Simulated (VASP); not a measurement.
# MnV (Pm-3m) in VASP: elastic constants with LDA

Aim: the elastic constants of MnV with LDA.

Everything below comes from runs of VASP 6.6.1. Logs are shortened: lines on timing, memory, paths and dates and some standing lists are left out, and cuts for length are marked.

### 1 The cell of the first run

Symmetry: Pm-3m, No. 221, cubic system. The conventional cell has a = 2.811 Å, b = 2.811 Å, c = 2.811 Å, α = 90.00°, β = 90.00°, γ = 90.00°. Within 3.2 Å of Mn (site symmetry m-3m) lie 8 V at 2.43 Å and 6 Mn at 2.81 Å. Within 3.2 Å of V (site symmetry m-3m) lie 8 Mn at 2.43 Å and 6 V at 2.81 Å.

### 2 Elastic constants, LDA

Contents of INCAR:

```
SYSTEM = MnV
ALGO     = Fast           ! electronic algorithm
EDIFF    = 1E-8           ! SCF threshold, eV
ENCUT    = 600            ! plane-wave cutoff, eV
GGA      = CA             ! functional
IBRION   = 6              ! ionic algorithm
ISIF     = 3              ! what is computed and relaxed
ISMEAR   = -1             ! smearing method
LASPH    = .True.         ! aspherical terms in the spheres
LCHARG   = .False.        ! write CHGCAR
LREAL    = .False.        ! projectors in reciprocal space
LWAVE    = .False.        ! write WAVECAR
NBANDS   = 20             ! bands
NELM     = 100            ! most SCF steps
NFREE    = 2            
NSW      = 1              ! ionic steps
POTIM    = 0.015          ! step
PREC     = Accurate       ! precision mode
SIGMA    = 0.15           ! smearing width, eV
```

Contents of KPOINTS:

```
k-points
0
Gamma
  14 14 14
  0 0 0
```

Contents of POSCAR:

```
MnV
1.0
    2.8111210685      0.0000000000      0.0000000000
    0.0000000000      2.8111210685      0.0000000000
    0.0000000000      0.0000000000      2.8111210685
Mn V
1 1
Direct
    0.0000000000      0.0000000000      0.0000000000
    0.5000000000      0.5000000000      0.5000000000
```

Potentials or basis: VASP PAW LDA potentials, release 64 (Mn_pv, V_sv).

Command:

```bash
cat potpaw_LDA.64/Mn_pv/POTCAR potpaw_LDA.64/V_sv/POTCAR > POTCAR
mpirun -np 1 vasp_std > vasp.out
```

OUTCAR:

```text
SYSTEM = MnV
   EDIFF = 1E-8
   ENCUT = 600
   GGA = CA
   IBRION = 6
   ISIF = 3
   ISMEAR = -1
   LASPH = .True.
   LREAL = .False.
   NELM = 100
   NFREE = 2
   NSW = 1
   POTIM = 0.015
   PREC = Accurate

 ion  position               nearest neighbor table
   1  0.000  0.000  0.000-   2 2.43   2 2.43   2 2.43   2 2.43   2 2.43   2 2.43   2 2.43   2 2.43

   2  0.500  0.500  0.500-   1 2.43   1 2.43   1 2.43   1 2.43   1 2.43   1 2.43   1 2.43   1 2.43

  LATTYP: Found a simple cubic cell.
 ALAT       =     2.8111210685

  Lattice vectors:

 A1 = (   2.8111210685,   0.0000000000,   0.0000000000)
 A2 = (   0.0000000000,   2.8111210685,   0.0000000000)
 A3 = (   0.0000000000,   0.0000000000,   2.8111210685)

Analysis of symmetry for initial positions (statically):
=====================================================================
 Subroutine PRICEL returns:
 Original cell was already a primitive cell.

 Routine SETGRP: Setting up the symmetry group for a
 simple cubic supercell.

 Subroutine GETGRP returns: Found 48 space group operations
 (whereof 48 operations were pure point group operations)
 out of a pool of 48 trial point group operations.

The static configuration has the point symmetry O_h .

Analysis of symmetry for dynamics (positions and initial velocities):
=====================================================================
 Subroutine PRICEL returns:
 Original cell was already a primitive cell.

 Routine SETGRP: Setting up the symmetry group for a
 simple cubic supercell.

 Subroutine GETGRP returns: Found 48 space group operations
 (whereof 48 operations were pure point group operations)
 out of a pool of 48 trial point group operations.

The dynamic configuration has the point symmetry O_h .

 Subroutine INISYM returns: Found 48 space group operations
 (whereof 48 operations are pure point group operations),
 and found     1 'primitive' translations

----------------------------------------------------------------------------------------

                                     Primitive cell

  volume of cell :      22.2146

  direct lattice vectors                    reciprocal lattice vectors
     2.811121068  0.000000000  0.000000000     0.355729965  0.000000000  0.000000000
     0.000000000  2.811121068  0.000000000     0.000000000  0.355729965  0.000000000
     0.000000000  0.000000000  2.811121068     0.000000000  0.000000000  0.355729965

  length of vectors
     2.811121068  2.811121068  2.811121068     0.355729965  0.355729965  0.355729965

  position of ions in fractional coordinates (direct lattice)
     0.000000000  0.000000000  0.000000000
     0.500000000  0.500000000  0.500000000

  ion indices of the primitive-cell ions
   primitive index   ion index
                 1           1
                 2           2

----------------------------------------------------------------------------------------

 KPOINTS: k-points

Automatic generation of k-mesh.
 Grid dimensions read from file:
 generate k-points for:   14   14   14

 Generating k-lattice:

  Cartesian coordinates                     Fractional coordinates (reciprocal lattice)
     0.025409283  0.000000000  0.000000000     0.071428571  0.000000000  0.000000000
     0.000000000  0.025409283  0.000000000     0.000000000  0.071428571  0.000000000
     0.000000000  0.000000000  0.025409283     0.000000000  0.000000000  0.071428571

  Length of vectors
     0.025409283  0.025409283  0.025409283

  Shift w.r.t. Gamma in fractional coordinates (k-lattice)
     0.000000000  0.000000000  0.000000000

 Subroutine IBZKPT returns following result:
 ===========================================

[... 61 lines left out ...]
   EFERMI =   0.00;   METHOD = LEGACY
   ISMEAR =    -1;   SIGMA  =   0.15  broadening in eV -4-tet -1-fermi 0-gaus
   EFERMI_NEDOS =   21; number of points for ismear=-14 and -15
   IALGO  =     68    algorithm
   IMIX   =      4    mixing-type and parameters
     AMIX     =   0.40;   BMIX     =  1.00
     AMIX_MAG =   1.60;   BMIX_MAG =  1.00
  volume/ion in A,a.u.               =      11.11        74.96
  Fermi-wavevector in a.u.,A,eV,Ry     =   1.725254  3.260257 40.497763  2.976502
  Thomas-Fermi vector in A             =   2.800789
   LORBIT       =      0    0 simple, 1 ext, 2 COOP (PROOUT), +10 PAW based schemes
   GGA     = CA    functional components
   LHFCALC =     F    Hartree Fock is set to
   AEXX    =    0.0000 exact exchange contribution
   IVDW    =     0    specifies the selected vdW correction
   LEPSILON=     F    determine dielectric tensor
   LRPA    =     F    only Hartree local field effects (RPA)
 finite differences with symmetry
 non-spin polarized calculation
 RMM-DIIS sequential band-by-band and
  energy-cutoff  :      600.00
  volume of cell :       22.21
 maximum number of plane-waves:       768
 NGX is ok and might be reduce to    24
   NGX = 11   NGY = 11   NGZ = 11

--------------------------------------- Ionic step        1  -------------------------------------------

 number of electron      26.0000015 magnetization

 Free energy of the ion-electron system (eV)
  ---------------------------------------------------
  ext. energy  EPLUGINS =         0.00000000
  ---------------------------------------------------
  free energy    TOTEN  =       -20.74561990 eV

  energy without entropy =      -20.66496285  energy(sigma->0) =      -20.70529138

------------------------ aborting loop because EDIFF is reached ----------------------------------------

  FORCE on cell =-STRESS in cart. coord.  units (eV):
  Direction    XX          YY          ZZ          XY          YZ          ZX
  --------------------------------------------------------------------------------------
  -------------------------------------------------------------------------------------
  Total        0.0724050      0.0724050      0.0724050      0.0000000      0.0000000     -0.0000000
  in kB        5.2220449      5.2220449      5.2220449      0.0000000      0.0000000     -0.0000000
  external PRESSURE =       5.2220449 kB  Pullay stress =       0.0000000 kB
[... 89 lines left out ...]
  FREE ENERGIE OF THE ION-ELECTRON SYSTEM (eV)
  ---------------------------------------------------
  free  energy   TOTEN  =       -20.7357678425 eV

  energy  without entropy=      -20.6562149055  energy(sigma->0) =      -20.69599137

[... ionic steps 4 to 14 ...]

--------------------------------------- Ionic step       15  -------------------------------------------

 number of electron      26.0000008 magnetization

------------------------ aborting loop because EDIFF is reached ----------------------------------------
[... 67 lines left out ...]
--------------------------------------- Ionic step       17  -------------------------------------------

 number of electron      26.0000015 magnetization

 Free energy of the ion-electron system (eV)
  ---------------------------------------------------
  ext. energy  EPLUGINS =         0.00000000
  ---------------------------------------------------
  free energy    TOTEN  =       -20.74488499 eV

  energy without entropy =      -20.66424347  energy(sigma->0) =      -20.70456423

 E-fermi :  11.3492     XC(G=0): -14.2626

 val. band max:       11.3321055217   @ k =   0.1429   0.0000   0.4286
 cond. band min:      11.3528249371   @ k =   0.0714   0.5000   0.1429
 fundamental gap:      0.0207194154
 Fermi energy:        11.3491782252

 k-point     1 :       0.0000    0.0000    0.0000
  band No.  band energies     occupation
      1     -52.1346      2.00000
      2     -36.1657      2.00000
      3     -36.1657      2.00000
      4     -36.1656      2.00000
      5     -26.2416      2.00000
      6     -26.2415      2.00000
[... 541 lines left out ...]
     19      16.8433      0.00000
     20      23.2812      0.00000

 [... further k-points ...]

------------------------ aborting loop because EDIFF is reached ----------------------------------------

  FORCE on cell =-STRESS in cart. coord.  units (eV):
  Direction    XX          YY          ZZ          XY          YZ          ZX
  --------------------------------------------------------------------------------------
  -------------------------------------------------------------------------------------
  Total        0.0740150      0.0749950      0.0749950     -0.0000000      0.0000000     -0.0000000
  in kB        5.3381591      5.4088435      5.4088435     -0.0000000      0.0000000     -0.0000000
  external PRESSURE =       5.3852821 kB  Pullay stress =       0.0000000 kB
[... 17 lines left out ...]
  FREE ENERGIE OF THE ION-ELECTRON SYSTEM (eV)
  ---------------------------------------------------
  free  energy   TOTEN  =       -20.7448849940 eV

  energy  without entropy=      -20.6642434722  energy(sigma->0) =      -20.70456423

 INTERNAL STRAIN TENSORS FROM STRAINED CELLS
 ============================================

 INTERNAL STRAIN TENSOR FOR ION    1 for displacements in x,y,z  (eV/Angst):
          X           Y           Z          XY          YZ          ZX
  --------------------------------------------------------------------------------
  x     0.00000     0.00000     0.00000     0.00000     0.00000    -0.00000
  y     0.00000     0.00000     0.00000     0.00000     0.00000     0.00000
  z     0.00000     0.00000     0.00000     0.00000     0.00000     0.00000

 INTERNAL STRAIN TENSORS FROM DISPLACED ATOMS
 ============================================

 INTERNAL STRAIN TENSOR FOR ION    1 for displacements in x,y,z  (eV/Angst):
          X           Y           Z          XY          YZ          ZX
  --------------------------------------------------------------------------------
  x     0.00000     0.00000     0.00000     0.00000     0.00000     0.00000
  y     0.00000     0.00000     0.00000     0.00000     0.00000     0.00000
  z     0.00000     0.00000     0.00000     0.00000     0.00000     0.00000

 INTERNAL STRAIN TENSOR FOR ION    2 for displacements in x,y,z  (eV/Angst):
          X           Y           Z          XY          YZ          ZX
  --------------------------------------------------------------------------------
  x     0.00000     0.00000     0.00000     0.00000     0.00000     0.00000
  y     0.00000     0.00000     0.00000     0.00000     0.00000     0.00000
  z     0.00000     0.00000     0.00000     0.00000     0.00000     0.00000

 Eigenvectors and eigenvalues of the dynamical matrix
 ----------------------------------------------------

   1 f  =    7.785520 THz    48.917862 2PiTHz  259.696978 cm-1    32.198307 meV
             X         Y         Z           dx          dy          dz
      0.000000  0.000000  0.000000    -0.009287   -0.694322   -0.000000
      1.405561  1.405561  1.405561     0.009624    0.719541   -0.000000
[... 21 lines left out ...]
   6 f/i=    0.008134 THz     0.051110 2PiTHz    0.271335 cm-1     0.033641 meV
             X         Y         Z           dx          dy          dz
      0.000000  0.000000  0.000000    -0.085995    0.709254    0.085995
      1.405561  1.405561  1.405561    -0.082981    0.684395    0.082981

--------------------------------------------------------------------------------------------------------

 ELASTIC MODULI CONTR FROM IONIC RELAXATION (kBar)
 Direction    XX          YY          ZZ          XY          YZ          ZX
 --------------------------------------------------------------------------------
 XX           0.0000      0.0000      0.0000      0.0000      0.0000      0.0000
 YY           0.0000      0.0000      0.0000      0.0000      0.0000      0.0000
 ZZ           0.0000      0.0000      0.0000      0.0000      0.0000      0.0000
 XY           0.0000      0.0000      0.0000      0.0000      0.0000      0.0000
 YZ           0.0000      0.0000      0.0000      0.0000      0.0000      0.0000
 ZX           0.0000      0.0000      0.0000      0.0000      0.0000      0.0000
 --------------------------------------------------------------------------------

 TOTAL ELASTIC MODULI (kBar)
 Direction    XX          YY          ZZ          XY          YZ          ZX
 --------------------------------------------------------------------------------
 XX        5423.9214   1523.8692   1523.8692      0.0000      0.0000     -0.0000
 YY        1523.8692   5423.9214   1523.8692     -0.0000      0.0000     -0.0000
 ZZ        1523.8692   1523.8692   5423.9214     -0.0000     -0.0000     -0.0000
 XY           0.0000     -0.0000     -0.0000    911.0409      0.0000      0.0000
 YZ           0.0000      0.0000     -0.0000      0.0000    911.0409      0.0000
 ZX          -0.0000     -0.0000     -0.0000      0.0000      0.0000    911.0409
 --------------------------------------------------------------------------------
```

Run time: 15 min. Hardware: 1 thread of Intel Xeon 6975P-C (Granite Rapids), shared host; peak memory 0.76 GiB.

What came out:

```yaml
Elastic_constants_C11_C12_C44: 542, 152, 91 GPa
Voigt_bulk_modulus: 282 GPa
Highest_phonon_frequency_at_Γ: 260 cm⁻¹
```

Phonon frequencies in cm⁻¹ (negative: imaginary):
| q point | frequencies |
| --- | --- |
| (0.000, 0.000, 0.000) | 0 0 0 260 260 260 |

Elastic tensor in Voigt notation (GPa, in the Cartesian axes of the cell as first typed):
```
542 152 152   0   0   0
152 542 152   0   0   0
152 152 542   0   0   0
  0   0   0  91   0   0
  0   0   0   0  91   0
  0   0   0   0   0  91
```

Clamped-ion elastic tensor (GPa):
```
542 152 152   0   0   0
152 542 152   0   0   0
152 152 542   0   0   0
  0   0   0  91   0   0
  0   0   0   0  91   0
  0   0   0   0   0  91
```

Caveat: the run has no spin polarisation. Spin polarisation is off, so any magnetic state and its effect on volume and gap are missing.
